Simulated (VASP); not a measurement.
A run of VASP 6.6.1 is set up as follows.

Contents of INCAR:

```
SYSTEM = Ru6F
ALGO = Normal
DIPOL = 0.5 0.5 0.349
EDIFF = 1E-6
ENCUT = 520
GGA = PE
IDIPOL = 3
ISIF = 2
ISMEAR = 0
LASPH = .TRUE.
LCHARG = .FALSE.
LDIPOL = .TRUE.
LREAL = .FALSE.
LWAVE = .FALSE.
NBANDS = 54
NELM = 60
PREC = Accurate
SIGMA = 0.1
```

Contents of KPOINTS:

```
k-points
0
G
  10 6 1
  0 0 0
```

File POSCAR:

```
Ru6F
1.0
    2.7197977462      0.0000000000      0.0000000000
    0.0000000000      4.2966597640      0.0000000000
    0.0000000000      0.0000000000     20.8383397922
Ru F
6 1
Direct
    0.0000000000      0.7500000000      0.1919538716
    0.5000000000      0.2500000000      0.2296314404
    0.5000000000      0.7500000000      0.3049865779
    0.0000000000      0.2500000000      0.3407382308
    0.0000000000      0.7500000000      0.4168575090
    0.5000000000      0.2500000000      0.4481326193
    0.6666666667      0.6500000000      0.5096213872
```

Potentials or basis: VASP PAW PBE potentials, release 64 (Ru_pv, F).

The run is started by

```bash
$ cat potpaw_PBE.64/Ru_pv/POTCAR potpaw_PBE.64/F/POTCAR > POTCAR
$ mpirun -np 1 vasp_std > vasp.out
```

(1) Estimate the band gap on the k mesh.

(2) Estimate the largest force.

Results:

(1) zero (an odd number of electrons rules out a gap without spin polarisation).

(2) 0.997 eV/Å.

Run time: the PBE single point behind this (7 atoms in its input) took 6.4 min of wall time on one MPI rank of Intel Xeon 6975P-C (Granite Rapids). The host was shared with other jobs.
